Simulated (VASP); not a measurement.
Write the native input for VASP 6.6.1 that does the following.

```
Task                   : single point
Functional             : r2SCAN
Potentials or basis    : VASP PAW PBE potentials, release 64 (Ni, O)
Cutoff                 : 520 eV
k mesh                 : 12 × 12 × 6
Occupations            : gaussian, width 0.02 eV
Spin                   : no spin polarisation
Dipole correction      : no
Further INCAR settings : ALGO = Normal; EDIFF = 1e-07
```

The system is NiO2.

```xyz
3
Lattice="2.4044 -1.3883 -0.0013 2.4044 1.3883 -0.0013 -1.5880 0.0000 4.6134" Properties=species:S:1:pos:R:3 pbc="T T T"
Ni    0.0000    0.0000    0.0000
O     3.2064    0.0000    0.9372
O     0.0145    0.0000    3.6735
```

One way to write it, as run:

POSCAR

```
NiO2
1.0
    2.4044293835     -1.3882821112     -0.0013114113
    2.4044293835      1.3882821112     -0.0013114113
   -1.5879950192      0.0000000000      4.6133732658
Ni O
1 2
Direct
    0.0000000000      0.0000000000      0.0000000000
    0.7339935522      0.7339935522      0.2035761302
    0.2660064478      0.2660064478      0.7964238698
```

INCAR.step1

```
SYSTEM = NiO2
PREC = Accurate ; ENCUT = 520
ISMEAR = -5 ; SIGMA = 0.02
LREAL = .False. ; LASPH = .True.
NELM = 100 ; LMAXMIX = 4
GGA = PE ; ALGO = Normal
EDIFF = 1E-4 ; LWAVE = .True.
LCHARG = .False.
```

INCAR.step2

```
SYSTEM = NiO2
PREC = Accurate ; ENCUT = 520
EDIFF = 1E-7 ; ISMEAR = 0
SIGMA = 0.02 ; LREAL = .False.
LASPH = .True. ; NELM = 100
ALGO = Normal ; ISIF = 2
LWAVE = .False. ; LCHARG = .False.
LMAXMIX = 4 ; METAGGA = R2SCAN
LMIXTAU = .True. ; LORBIT = 11
ISTART = 1
```

KPOINTS

```
regular mesh
0
Gamma
  12 12 6
  0 0 0
```

Potentials or basis: VASP PAW PBE potentials, release 64 (Ni, O).

The run is started by

```bash
$ cat potpaw_PBE.64/Ni/POTCAR potpaw_PBE.64/O/POTCAR > POTCAR
$ cp INCAR.step1 INCAR
$ mpirun -np 1 vasp_std > vasp.out
$ cp INCAR.step2 INCAR
$ mpirun -np 1 vasp_std > vasp.out
```

Results of the run:

```
Pressure                                              : 1.6 GPa
Largest force                                         : 0.136 eV/Å
Band gap on the k mesh                                : 1.42 eV, indirect (least direct gap 1.61 eV)
Valence electrons inside the program's atomic spheres : Ni 9.58; O 4.96
```

Caveat: the PAW data sets were made with another functional, which shifts forces and pressure a little.

Wall time 7.3 min on 1 thread of Intel(R) Xeon(R) Platinum 8259CL CPU @ 2.50GHz (Skylake/Cascade Lake), on a shared host, peak memory 0.24 GiB.
